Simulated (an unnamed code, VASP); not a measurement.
Given: the input of a run of the unnamed code on Pb.

Contents of input.yaml:

```yaml
crystal:
  lattice:
    - [3.0785930676, -1.7733531272, 0.0]
    - [3.0785930676, 1.7733531272, 0.0]
    - [-2.1433008646, 0.0, 6.1754343928]
  atoms:
    - { symbol: Pb, position: [0.90850841, 0.90850841, 0.7262922] }
    - { symbol: Pb, position: [0.09149159, 0.09149159, 0.2737078] }
kpoints:
  mp_grid: { grid: [9, 9, 5] }
scf:
  occupations: { method: fermi_dirac, width: 0.05 }
hamiltonian:
  xc: lda
  pseudopotentials: { kind: all_electron, lapw: { basis_error: 0.001 } }
output:
  forces: true
  stress: true
  eigenvalues: true
```

Potentials or basis: all-electron LAPW, scalar-relativistic.

Run with:

```console
$ dft run input.yaml --threads 1 --pin off --max-ram 3072MiB --backend cpu --events-out ev --progress --plain --runs-dir out
```

Set up the same calculation for VASP 6.6.1. Potentials there: VASP PAW LDA potentials, release 64 (Pb_d).

As run (the cutoff follows the program's own potentials):

The input INCAR:

```
ALGO = Fast ; EDIFF = 1E-6
ENCUT = 520 ; GGA = CA
ISIF = 2 ; ISMEAR = -1
LASPH = T ; LCHARG = F
LREAL = F ; LWAVE = F
NBANDS = 21 ; NELM = 80
PREC = Accurate ; SIGMA = 0.05
```

File KPOINTS:

```
k-points
0
Gamma
  9 9 5
```

File POSCAR:

```
Pb
1.0
    3.0785930676     -1.7733531272      0.0000000000
    3.0785930676      1.7733531272      0.0000000000
   -2.1433008646      0.0000000000      6.1754343928
Pb
2
Direct
    0.9085084100      0.9085084100      0.7262922000
    0.0914915900      0.0914915900      0.2737078000
```

Potentials or basis: VASP PAW LDA potentials, release 64 (Pb_d).

The run is started by

```sh
$ cat potpaw_LDA.64/Pb_d/POTCAR > POTCAR
$ mpirun -np 1 vasp_std > vasp.out
```

Both were run:

|  | VASP | unnamed code | unnamed code less VASP |
| --- | --- | --- | --- |
| gap on the k mesh at the Fermi level (eV) | none | none | - |
| pressure (GPa) | -4.4 | -4.4 | -0.02 |
| traceless stress, the component that is largest in VASP (GPa) | -0.13 | -0.13 | -0.003 |
| rms of the force components (eV/Å) | 0.134 | 0.137 | +0.0027 |

LDA's correlation is that of Perdew and Zunger in VASP and of Perdew and Wang (1992) in the unnamed code. Atom by atom the forces differ by 0.003 eV/Å (rms over components). A gap of «none» marks a metal or a gap that the smearing closes. The unnamed code ran all-electron here, and VASP with PAW potentials.

Spin-orbit coupling is off throughout.

Run times:

|  | unnamed code | VASP |
| --- | --- | --- |
| wall time | 35 s | not given |
| run on | 1 thread | 1 core |
| processor | Arm Neoverse V2 | Intel Xeon Platinum 8488C (Sapphire Rapids) |
| launch command | `dft run input.yaml --threads 1 --pin off --max-ram 3072MiB --backend cpu --events-out ev --progress --plain --runs-dir out` | `mpirun -np 1 vasp_std > vasp.out` |

Each time is that of a single run on a shared host, so it is rough. A run may also have computed things that aren't shown. The unnamed code was a development build.
